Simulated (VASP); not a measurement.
# Ga (Fm-3m) in VASP: notebook

Runs on Ga. Level: PBE. Tasks: single point, relaxation of cell and atoms.

All numbers are computed with VASP 6.6.1; they aren't measurements. Logs are shortened: lines on timing, memory, paths and dates and some standing lists are left out, and cuts for length are marked.

### Step 1. The cell of the first run

It takes space group Fm-3m (No. 225, cubic). The conventional cell has a = 4.064 Å, b = 4.064 Å, c = 4.064 Å, α = 90.00°, β = 90.00°, γ = 90.00°. Within 3.8 Å of Ga (site symmetry m-3m) lie 12 Ga at 2.87 Å.

### Step 2. Single point, PBE

INCAR reads:

```
PREC = Accurate
ENCUT = 500
EDIFF = 1E-6
ISMEAR = 0
SIGMA = 0.1
LREAL = F
LASPH = T
NELM = 120
ALGO = Normal
ISIF = 2
LWAVE = F
LCHARG = F
GGA = PE
NBANDS = 12
GGA_COMPAT = F
```

KPOINTS reads:

```
regular mesh
0
Gamma
  8 8 8
```

POSCAR reads:

```
Ga
1.0
    0.0000000000      2.0318758312      2.0318758312
    2.0318758312      0.0000000000      2.0318758312
    2.0318758312      2.0318758312      0.0000000000
Ga
1
Direct
    0.0000000000      0.0000000000      0.0000000000
```

Potentials or basis: VASP PAW PBE potentials, release 64 (Ga_d).

The run is started by

```
$ cat potpaw_PBE.64/Ga_d/POTCAR > POTCAR
$ mpirun -np 1 vasp_std > vasp.out
```

OUTCAR:

```text
PREC = Accurate
   ENCUT = 500
   EDIFF = 1E-6
   ISMEAR = 0
   LREAL = F
   LASPH = T
   NELM = 120
   ISIF = 2
   GGA = PE

 ion  position               nearest neighbor table
   1  0.000  0.000  0.000-

  LATTYP: Found a face centered cubic cell.
 ALAT       =     4.0637516624

  Lattice vectors:

 A1 = (   0.0000000000,   2.0318758312,   2.0318758312)
 A2 = (   2.0318758312,   0.0000000000,   2.0318758312)
 A3 = (   2.0318758312,   2.0318758312,   0.0000000000)

Analysis of symmetry for initial positions (statically):
=====================================================================
 Subroutine PRICEL returns:
 Original cell was already a primitive cell.

 Routine SETGRP: Setting up the symmetry group for a
 face centered cubic supercell.

 Subroutine GETGRP returns: Found 48 space group operations
 (whereof 48 operations were pure point group operations)
 out of a pool of 48 trial point group operations.

The static configuration has the point symmetry O_h .

Analysis of symmetry for dynamics (positions and initial velocities):
=====================================================================
 Subroutine PRICEL returns:
 Original cell was already a primitive cell.

 Routine SETGRP: Setting up the symmetry group for a
 face centered cubic supercell.

 Subroutine GETGRP returns: Found 48 space group operations
 (whereof 48 operations were pure point group operations)
 out of a pool of 48 trial point group operations.

The dynamic configuration has the point symmetry O_h .

 Subroutine INISYM returns: Found 48 space group operations
 (whereof 48 operations are pure point group operations),
 and found     1 'primitive' translations

----------------------------------------------------------------------------------------

                                     Primitive cell

  volume of cell :      16.7773

  direct lattice vectors                    reciprocal lattice vectors
     0.000000000  2.031875831  2.031875831    -0.246078029  0.246078029  0.246078029
     2.031875831  0.000000000  2.031875831     0.246078029 -0.246078029  0.246078029
     2.031875831  2.031875831  0.000000000     0.246078029  0.246078029 -0.246078029

  length of vectors
     2.873506358  2.873506358  2.873506358     0.426219649  0.426219649  0.426219649

  position of ions in fractional coordinates (direct lattice)
     0.000000000  0.000000000  0.000000000

  ion indices of the primitive-cell ions
   primitive index   ion index
                 1           1

----------------------------------------------------------------------------------------

 KPOINTS: regular mesh

Automatic generation of k-mesh.
 Grid dimensions read from file:
 generate k-points for:    8    8    8

 Generating k-lattice:

  Cartesian coordinates                     Fractional coordinates (reciprocal lattice)
    -0.030759754  0.030759754  0.030759754     0.125000000  0.000000000  0.000000000
     0.030759754 -0.030759754  0.030759754     0.000000000  0.125000000  0.000000000
     0.030759754  0.030759754 -0.030759754     0.000000000  0.000000000  0.125000000

  Length of vectors
     0.053277456  0.053277456  0.053277456

  Shift w.r.t. Gamma in fractional coordinates (k-lattice)
     0.000000000  0.000000000  0.000000000

 Subroutine IBZKPT returns following result:
 ===========================================

 Found     29 irreducible k-points:

 Following reciprocal coordinates:
            Coordinates               Weight
  0.000000  0.000000  0.000000      1.000000
  0.125000  0.000000  0.000000      8.000000
  0.250000  0.000000  0.000000      8.000000
  0.375000  0.000000  0.000000      8.000000
  0.500000  0.000000  0.000000      4.000000
  0.125000  0.125000  0.000000      6.000000
[... 16 lines left out ...]
  0.500000  0.250000  0.125000     48.000000
 -0.375000  0.250000  0.125000     24.000000
 [... further k-points ...]
   k-points           NKPTS =     29   k-points in BZ     NKDIM =     29   number of bands    NBANDS=     12
   number of dos      NEDOS =    301   number of ions     NIONS =      1
   total plane-waves  NPLWV =  13824
   dimension x,y,z NGX =    24 NGY =   24 NGZ =   24
   dimension x,y,z NGXF=    48 NGYF=   48 NGZF=   48
   ions per type =               1
   NGX,Y,Z   is equivalent  to a cutoff of  13.89, 13.89, 13.89 a.u.
   NGXF,Y,Z  is equivalent  to a cutoff of  27.77, 27.77, 27.77 a.u.
 SYSTEM =  unknown system
   PREC   = accura    normal or accurate (medium, high low for compatibility)
   ISTART =      0    job   : 0-new  1-cont  2-samecut
   ICHARG =      2    charge: 1-file 2-atom 10-const
   ISPIN  =      1    spin polarized calculation?
   LNONCOLLINEAR =      F non collinear calculations
   LSORBIT =      F    spin-orbit coupling
   LASPH  =      T    aspherical Exc in radial PAW
   ENCUT  =  500.0 eV  36.75 Ry    6.06 a.u.   5.24  5.24  5.24*2*pi/ulx,y,z
   NELM   =    120;   NELMIN=  2; NELMDL= -5     # of ELM steps
   EDIFF  = 0.1E-05   stopping-criterion for ELM
   LREAL  =      F    real-space projection
   EDIFFG = 0.1E-04   stopping-criterion for IOM
   NSW    =      0    number of steps for IOM
   IBRION =     -1    ionic relax: 0-MD 1-quasi-New 2-CG
   NFREE  =      0    steps in history (QN), initial steepest desc. (CG)
   ISIF   =      2    stress and relaxation
   ISYM   =      2    0-nonsym 1-usesym 2-fastsym
   POTIM  = 0.5000    time-step for ionic-motion
   TEBEG  =    0.0;   TEEND  =   0.0 temperature during run
   PSTRESS=    0.0 pullay stress
   NELECT =      13.0000    total number of electrons
   NUPDOWN=      -1.0000    fix difference up-down
   EMIN   =  10.00;   EMAX   =-10.00  energy-range for DOS
   EFERMI =   0.00;   METHOD = LEGACY
   ISMEAR =     0;   SIGMA  =   0.10  broadening in eV -4-tet -1-fermi 0-gaus
   EFERMI_NEDOS =   21; number of points for ismear=-14 and -15
   IALGO  =     38    algorithm
   IMIX   =      4    mixing-type and parameters
     AMIX     =   0.40;   BMIX     =  1.00
     AMIX_MAG =   1.60;   BMIX_MAG =  1.00
  volume/ion in A,a.u.               =      16.78       113.22
  Fermi-wavevector in a.u.,A,eV,Ry     =   1.503657  2.841500 30.762561  2.260984
  Thomas-Fermi vector in A             =   2.614739
   LORBIT       =      0    0 simple, 1 ext, 2 COOP (PROOUT), +10 PAW based schemes
   GGA     = PE    functional components
   LHFCALC =     F    Hartree Fock is set to
   AEXX    =    0.0000 exact exchange contribution
   IVDW    =     0    specifies the selected vdW correction
   LEPSILON=     F    determine dielectric tensor
   LRPA    =     F    only Hartree local field effects (RPA)
 non-spin polarized calculation
 Gauss-broadening in eV      SIGMA  =   0.10
  energy-cutoff  :      500.00
  volume of cell :       16.78
 maximum number of plane-waves:       444
 NGX is ok and might be reduce to    24
   NGX = 11   NGY = 11   NGZ = 11

 number of electron      13.0000007 magnetization

 Free energy of the ion-electron system (eV)
  ---------------------------------------------------
  ext. energy  EPLUGINS =         0.00000000
  ---------------------------------------------------
  free energy    TOTEN  =        -2.80789570 eV

  energy without entropy =       -2.80317783  energy(sigma->0) =       -2.80553677

 E-fermi :   6.9113     XC(G=0): -11.6175

 val. band max:        6.8520302968   @ k =   0.5000   0.3750   0.0000
 cond. band min:       6.9866606752   @ k =  -0.2500   0.3750   0.1250
 fundamental gap:      0.1346303785
 Fermi energy:         6.9113321603

 k-point     1 :       0.0000    0.0000    0.0000
  band No.  band energies     occupation
      1      -8.3121      2.00000
      2      -8.3121      2.00000
      3      -8.3121      2.00000
      4      -8.1499      2.00000
      5      -8.1499      2.00000
      6      -5.2767      2.00000
      7      20.2920      0.00000
      8      20.2920      0.00000
      9      20.2920      0.00000
     10      23.1961      0.00000
     11      23.8887      0.00000
     12      23.8887      0.00000

 k-point     2 :       0.1250    0.0000    0.0000
  band No.  band energies     occupation
      1      -8.3225      2.00000
      2      -8.2904      2.00000
      3      -8.2904      2.00000
      4      -8.1517      2.00000
      5      -8.1517      2.00000
      6      -4.8370      2.00000
      7      16.0729      0.00000
      8      19.4573      0.00000
      9      19.4573      0.00000
     10      22.1457      0.00000
     11      25.3054      0.00000
     12      25.3054      0.00000

 k-point     3 :       0.2500    0.0000    0.0000
  band No.  band energies     occupation
      1      -8.3619      2.00000
      2      -8.2742      2.00000
      3      -8.2742      2.00000
      4      -8.1187      2.00000
      5      -8.1187      2.00000
      6      -3.4961      2.00000
      7      10.6662      0.00000
      8      18.3979      0.00000
      9      18.3979      0.00000
     10      21.8186      0.00000
     11      24.6401      0.00000
     12      24.6401      0.00000
[... 286 lines left out ...]
 k-point    23 :       0.5000    0.2500    0.1250
  band No.  band energies     occupation
      1      -8.3693      2.00000
      2      -8.3169      2.00000
      3      -8.2119      2.00000
      4      -8.1294      2.00000
      5      -8.0448      2.00000
      6      -0.0676      2.00000
      7       7.0279      0.09913
      8      11.4556      0.00000
      9      14.0417      0.00000
     10      20.8489      0.00000
     11      23.7877      0.00000
     12      26.1739      0.00000

 k-point    24 :      -0.3750    0.2500    0.1250
  band No.  band energies     occupation
      1      -8.3552      2.00000
      2      -8.3432      2.00000
      3      -8.1914      2.00000
      4      -8.1460      2.00000
      5      -8.0226      2.00000
      6       2.6919      2.00000
      7       3.4456      2.00000
      8      11.7088      0.00000
      9      12.9362      0.00000
     10      20.7876      0.00000
     11      23.4213      0.00000
     12      30.1506      0.00000

 [... further k-points ...]
[... 5 lines left out ...]
  --------------------------------------------------------------------------------------
  -------------------------------------------------------------------------------------
  Total        0.8711090      0.8711090      0.8711090     -0.0000000     -0.0000000      0.0000000
  in kB       83.1881786     83.1881786     83.1881786     -0.0000000     -0.0000000      0.0000000
  external PRESSURE =      83.1881786 kB  Pullay stress =       0.0000000 kB

 VOLUME and BASIS-vectors are now :
 -----------------------------------------------------------------------------
  energy-cutoff  :      500.00
  volume of cell :       16.78
      direct lattice vectors                 reciprocal lattice vectors
     0.000000000  2.031875831  2.031875831    -0.246078029  0.246078029  0.246078029
     2.031875831  0.000000000  2.031875831     0.246078029 -0.246078029  0.246078029
     2.031875831  2.031875831  0.000000000     0.246078029  0.246078029 -0.246078029

 POSITION                                       TOTAL-FORCE (eV/Angst)
 -----------------------------------------------------------------------------------
      0.00000      0.00000      0.00000         0.000000     -0.000000      0.000000
 -----------------------------------------------------------------------------------
    total drift:                               -0.000000      0.000000     -0.000000

  FREE ENERGIE OF THE ION-ELECTRON SYSTEM (eV)
  ---------------------------------------------------
  free  energy   TOTEN  =        -2.8078957021 eV

  energy  without entropy=       -2.8031778288  energy(sigma->0) =       -2.80553677
```

Run time: 6.7 s. Hardware: 1 thread of Intel Xeon Platinum 8488C (Sapphire Rapids), shared host; peak memory 0.14 GiB.

Results:

```
Free energy : -2.8079 eV
Pressure    : 8.3 GPa
```

Levels at points of the mesh, in eV from the Fermi level:
| k point | band 2 | band 3 | band 4 | band 5 | band 6 | band 7 | band 8 | band 9 | band 10 | band 11 |
| --- | --- | --- | --- | --- | --- | --- | --- | --- | --- | --- |
| (0.00, 0.00, 0.00) | -15.22 | -15.22 | -15.06 | -15.06 | -12.19 | 13.38 | 13.38 | 13.38 | 16.28 | 16.98 |
| (0.50, 0.00, 0.00) | -15.22 | -15.22 | -14.93 | -14.93 | -5.25 | -4.76 | 10.71 | 10.71 | 15.01 | 15.24 |
| (0.50, 0.50, 0.00) | -15.39 | -14.93 | -14.89 | -14.89 | -3.17 | -2.31 | 5.11 | 5.11 | 8.59 | 9.09 |

### Step 3. Single point, PBE

This run uses another cell than the first one, of 19.01 Å³/atom, 1.133 times its volume.

INCAR reads:

```
SYSTEM = Ga
  ALGO = Normal
  EDIFF = 1E-6
  ENCUT = 500
  GGA = PE
  GGA_COMPAT = .FALSE.
  ISIF = 2
  ISMEAR = 0
  LASPH = .TRUE.
  LCHARG = .FALSE.
  LREAL = .FALSE.
  LWAVE = .FALSE.
  NBANDS = 12
  NELM = 120
  PREC = Accurate
  SIGMA = 0.1
```

KPOINTS reads:

```
k-points
0
G
  8 8 8
  0 0 0
```

POSCAR reads:

```
Ga
1.0
    0.0000000000      2.1183434220      2.1183434220
    2.1183434220      0.0000000000      2.1183434220
    2.1183434220      2.1183434220      0.0000000000
Ga
1
Direct
    0.0000000000      0.0000000000      0.0000000000
```

Potentials or basis: VASP PAW PBE potentials, release 64 (Ga_d).

The run is started by

```
$ cat potpaw_PBE.64/Ga_d/POTCAR > POTCAR
$ mpirun -np 1 vasp_std > vasp.out
```

Run time: 5.4 s. Hardware: 1 thread of Intel Xeon Platinum 8488C (Sapphire Rapids), shared host; peak memory 0.13 GiB.

Results (log left out):

| Quantity | Value |
| --- | --- |
| Free energy | -2.8624 eV |
| Pressure | 0.1 GPa |

Levels at points of the mesh, in eV from the Fermi level:
| k point | band 3 | band 4 | band 5 | band 6 | band 7 | band 8 | band 9 | band 10 |
| --- | --- | --- | --- | --- | --- | --- | --- | --- |
| (0.00, 0.00, 0.00) | -15.02 | -14.90 | -14.90 | -11.11 | 12.01 | 12.01 | 12.01 | 15.67 |
| (0.50, 0.00, 0.00) | -15.01 | -14.80 | -14.80 | -5.07 | -4.05 | 9.67 | 9.67 | 14.34 |
| (0.50, 0.50, 0.00) | -14.80 | -14.77 | -14.77 | -2.64 | -2.48 | 4.79 | 4.79 | 8.24 |

### Step 4. Relaxation of cell and atoms, PBE

INCAR reads:

```
PREC = Accurate
ENCUT = 500
EDIFF = 1E-7
ISMEAR = 0
SIGMA = 0.1
LREAL = F
LASPH = T
NELM = 120
ALGO = Normal
ISIF = 3
LWAVE = F
LCHARG = F
GGA = PE
IBRION = 2
NSW = 80
EDIFFG = -0.05
GGA_COMPAT = F
NELMIN = 4
```

KPOINTS reads:

```
regular mesh
0
Gamma
  8 8 8
```

POSCAR reads:

```
Ga
1.0
    0.0000000000      2.0318758312      2.0318758312
    2.0318758312      0.0000000000      2.0318758312
    2.0318758312      2.0318758312      0.0000000000
Ga
1
Direct
    0.0000000000      0.0000000000      0.0000000000
```

The run is started by

```
$ cat potpaw_PBE.64/Ga_d/POTCAR > POTCAR
$ mpirun -np 1 vasp_std > vasp.out
```

It took 8 s on 1 thread of Intel Xeon Platinum 8488C (Sapphire Rapids), shared host; peak memory 0.14 GiB.

It converged, with:

```yaml
Free_energy: -2.8614 eV
Relaxed_volume: 18.99 Å³/atom
Relaxed_cell: a = 2.995 Å, b = 2.995 Å, c = 2.995 Å, α = 60.00°, β = 60.00°, γ = 60.00°
Space_group_after_relaxing_to_0.05_Å: Fm-3m (No. 225)
Energy_gained_by_relaxing: 53.5 meV/atom
Ionic_steps: 2
Pressure_after_relaxing: 0.1 GPa
```

Step by step:
```tsv
step	energy change (eV)	largest force (eV/Å)	pressure (GPa)	volume (Å³)
1	0.0000	0.0000	8.36	16.78
2	-0.0535	0.0000	0.07	18.99
```

Final structure:
```xyz
1
Lattice="0.0000 2.1177 2.1177 2.1177 0.0000 2.1177 2.1177 2.1177 0.0000" Properties=species:S:1:pos:R:3 pbc="T T T"
Ga    0.0000    0.0000    0.0000
```

Levels at points of the mesh, in eV from the Fermi level:
```csv
k point,band 4,band 5,band 6,band 7,band 8,band 9
"(0.00, 0.00, 0.00)",-14.90,-14.90,-11.12,12.02,12.02,12.02
"(0.50, 0.00, 0.00)",-14.80,-14.80,-5.07,-4.06,9.68,9.68
"(0.50, 0.50, 0.00)",-14.77,-14.77,-2.64,-2.48,4.79,4.79
```

### Step 5. Summary

| task | cell | gap on the mesh (eV) | pressure (GPa) |
| --- | --- | --- | --- |
| single point | a = 2.874 Å, angles 60.0°, 1 atom | none | 8.3 |
| single point | a = 2.996 Å, angles 60.0°, 1 atom | none | 0.1 |
| relaxation of cell and atoms | relaxed from a = 2.874 Å, angles 60.0°, 1 atom | none | 0.1 |

Alike in all rows: level PBE; potentials or basis VASP PAW PBE potentials, release 64 (Ga_d); no spin polarisation; k mesh 8 × 8 × 8; cutoff (eV) 500; smearing gaussian 0.1 eV.

Absolute energies hang on the potentials; compare differences alone.
